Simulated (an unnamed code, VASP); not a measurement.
YCl: VASP beside the unnamed code

```
Y Cl
1.0
     1.85079    1.06856    9.05100
    -1.85079    1.06856    9.05100
     0.00000   -2.13711    9.05100
Y Cl
2 2
Direct
  0.21683 0.21683 0.21683
  0.78317 0.78317 0.78317
  0.38830 0.38830 0.38830
  0.61170 0.61170 0.61170
```

Change from the starting cell: volume scaled by 0.96, crystal datasets.

Alike in both runs: task electric field gradients; functional PBEsol; k mesh 8 × 8 × 8; occupations fermi-dirac, width 0.02 eV; no spin polarisation.

|  | VASP | unnamed code |
| --- | --- | --- |
| version | VASP 6.6.1 | unnamed code |
| potentials or method | VASP PAW PBE potentials, release 64 (Y_sv, Cl), cutoff 520 eV | all-electron PAW with datasets made for the crystal, scalar-relativistic |

```csv
,VASP,unnamed code,unnamed code less VASP
pressure (GPa),1.2,1.3,+0.06
"traceless stress, the component that is largest in VASP (GPa)",1.91,1.86,-0.048
rms of the force components (eV/Å),0.117,0.114,-0.0036
size of Vzz on the site where it differs most (V/Å²),33.3,35.8,+2.45
```

VASP's potentials were made for PBE, not for PBEsol. Atom by atom the forces differ by 0.006 eV/Å (rms over components). The unnamed code ran all-electron here, and VASP with PAW potentials.

Cost of the runs:

|  | VASP | unnamed code |
| --- | --- | --- |
| wall time | not given | 15 s |
| run on | 1 core | 1 thread |
| processor | Intel Xeon 6975P-C (Granite Rapids) | Intel Xeon 6975P-C (Granite Rapids) |
| launch command | `mpirun -np 1 vasp_std > vasp.out` | `dft run input.yaml --threads 1 --pin off --max-ram 4096MiB --backend cpu --events-out ev --progress --plain --runs-dir out` |

Each run was timed once on a shared host, so it is rough. A time includes anything else that the run computed. The unnamed code was a development build. These times show the scale of the cost.
